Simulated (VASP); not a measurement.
A run of VASP 6.6.1:

Contents of INCAR:

```
PREC = Accurate
ENCUT = 600
EDIFF = 1E-6
ISMEAR = 0
SIGMA = 0.02
LREAL = F
LASPH = T
NELM = 120
ALGO = Normal
ISIF = 2
LWAVE = F
LCHARG = T
GGA = PS
LELF = T
LVHAR = T
NBANDS = 7
GGA_COMPAT = F
```

File KPOINTS:

```
Automatic mesh
0
Gamma
  20 20 20
```

POSCAR

```
Be
1.0
    0.0000000000      1.5730619417      1.5730619417
    1.5730619417      0.0000000000      1.5730619417
    1.5730619417      1.5730619417      0.0000000000
Be
1
Direct
    0.5000000000      0.5000000000      0.5000000000
```

Potentials or basis: VASP PAW PBE potentials, release 64 (Be).

The run is started by

```bash
$ cat potpaw_PBE.64/Be/POTCAR > POTCAR
$ mpirun -np 1 vasp_std > vasp.out
```

Hardware: 1 thread of Intel Xeon 8259CL, on a shared host.

**Question.** Estimate the wall time of this run.

**Answer.** It took 19 s on 1 thread of Intel Xeon 8259CL, on a shared host, peak memory 0.13 GiB. Counts: scf iterations 9, k points 256.
